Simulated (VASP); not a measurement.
## Tl2SbP3: relaxation of cell and atoms with PBEsol

The system is Tl2SbP3.

```xyz
6
Lattice="4.3655 0.0000 0.0000 0.0000 4.3655 0.0000 0.0000 0.0000 9.5765" Properties=species:S:1:pos:R:3 pbc="T T T"
Tl    0.0000    2.1828    7.0601
Tl    2.1828    0.0000    2.5164
Sb    0.0000    0.0000    0.0000
P     2.1828    2.1828    0.0000
P     0.0000    2.1828    3.6142
P     2.1828    0.0000    5.9623
```

* Program: VASP 6.6.1
* Task: relaxation of cell and atoms
* Functional: PBEsol
* Potentials or basis: VASP PAW PBE potentials, release 64 (Tl_d, Sb, P)
* Cutoff: 600 eV
* k mesh: 6 × 6 × 2
* Occupations: fermi-dirac, width 0.03 eV
* Spin: no spin polarisation
* Dipole correction: no
* Further INCAR settings: ALGO = Normal; EDIFF = 1e-06; IBRION = 2; EDIFFG = -0.01; NSW = 100; ISIF = 3

| Property | Result |
| --- | --- |
| Relaxed volume | 24.46 Å³/atom |
| Relaxed cell | a = 3.584 Å, b = 3.584 Å, c = 11.422 Å, α = 90.00°, β = 90.00°, γ = 90.00° |
| Space group after relaxing (to 0.1 Å) | P-4m2 (No. 115) |
| Energy gained by relaxing | 710.8 meV/atom |
| Ionic steps | 59 |
| Pressure after relaxing | 0.0 GPa |
| Largest force after relaxing | 0.007 eV/Å |
| Band gap on the k mesh | zero (bands 23 and 24 overlap by 3.39 eV) |

Forces in eV/Å, atoms in the order of the input:
```
Tl   0.000  0.000  0.007
Tl   0.000  0.000 -0.007
Sb   0.000  0.000  0.000
P    0.000  0.000  0.000
P    0.000  0.000 -0.002
P    0.000  0.000  0.002
```

Step by step:
```tsv
step	energy change (eV)	largest force (eV/Å)	pressure (GPa)	volume (Å³)
1	0.0000	0.7814	-9.31	182.51
3	-2.2410	1.5139	1.21	132.97
5	-2.7151	0.5572	2.82	130.90
7	-2.7350	0.5464	3.68	130.38
9	-2.8696	0.3490	-0.91	139.30
11	-2.9122	0.1136	0.08	137.34
13	-2.9388	0.2763	0.39	137.86
15	-3.1102	0.9082	1.57	139.56
17	-3.7022	0.8320	5.44	140.29
19	-3.7050	0.8110	5.47	140.39
21	-3.7091	0.6543	5.60	140.80
23	-3.7121	0.6862	5.54	140.77
25	-3.7362	0.6607	5.27	141.21
27	-3.8222	0.5486	4.25	142.98
29	-4.0180	0.2143	0.74	150.20
31	-4.0437	0.2558	-0.87	154.52
33	-4.0650	0.2496	-0.57	153.11
35	-4.0809	0.4420	0.01	150.49
37	-4.1189	0.4492	0.34	148.36
39	-4.1809	0.1671	3.05	139.00
41	-4.1891	0.3270	2.24	141.06
43	-4.2226	0.1559	1.70	141.82
45	-4.2332	0.1372	1.26	142.53
47	-4.2560	0.1505	0.14	145.63
49	-4.2600	0.1394	-0.12	146.62
51	-4.2620	0.1037	0.14	146.29
53	-4.2642	0.0242	-0.11	147.09
55	-4.2646	0.0214	-0.01	146.82
57	-4.2647	0.0177	0.01	146.72
59	-4.2647	0.0071	0.00	146.73
```

Final structure:
```cif
data_structure
_symmetry_space_group_name_H-M 'P 1'
_symmetry_Int_Tables_number 1
_cell_length_a 3.5842
_cell_length_b 3.5842
_cell_length_c 11.4219
_cell_angle_alpha 90.000
_cell_angle_beta 90.000
_cell_angle_gamma 90.000
_cell_volume 146.73
loop_
_atom_site_label
_atom_site_type_symbol
_atom_site_fract_x
_atom_site_fract_y
_atom_site_fract_z
_atom_site_occupancy
Tl1 Tl 0.00000 0.50000 0.74062 1
Tl2 Tl 0.50000 0.00000 0.25938 1
Sb1 Sb 0.00000 0.00000 0.00000 1
P1 P 0.50000 0.50000 0.00000 1
P2 P 0.00000 0.50000 0.48381 1
P3 P 0.50000 0.00000 0.51619 1
```

Levels at points of the mesh, in eV from the Fermi level:
| k point | band 19 | band 20 | band 21 | band 22 | band 23 | band 24 | band 25 | band 26 | band 27 |
| --- | --- | --- | --- | --- | --- | --- | --- | --- | --- |
| (0.00, 0.00, 0.00) | -3.37 | -2.75 | -2.75 | -1.13 | 1.48 | 1.90 | 2.86 | 3.12 | 3.51 |
| (0.50, 0.00, 0.00) | -2.02 | -1.92 | -0.74 | -0.22 | -0.22 | 0.56 | 1.04 | 1.13 | 1.56 |
| (0.50, 0.50, 0.00) | -3.69 | -3.69 | -1.60 | -1.19 | -0.46 | -0.46 | 1.22 | 1.24 | 1.27 |
| (0.00, 0.00, 0.50) | -3.36 | -2.75 | -2.75 | -2.64 | 1.77 | 2.61 | 2.99 | 3.51 | 4.52 |
| (0.50, 0.00, 0.50) | -0.74 | -0.73 | -0.40 | -0.22 | -0.22 | 0.40 | 0.51 | 0.56 | 1.40 |
| (0.50, 0.50, 0.50) | -3.69 | -3.69 | -1.50 | -1.00 | -0.50 | -0.50 | 0.43 | 0.44 | 2.23 |

It took 55 min on 1 thread of Intel(R) Xeon(R) Platinum 8259CL CPU @ 2.50GHz (Skylake/Cascade Lake), on a shared host, peak memory 0.41 GiB.

Caveat: the volume moved by over 15 % at a fixed basis, so the end points are rough; the PAW data sets were made with another functional, which shifts forces and pressure a little; spin-orbit coupling is left out, which moves the levels of the heavy elements.
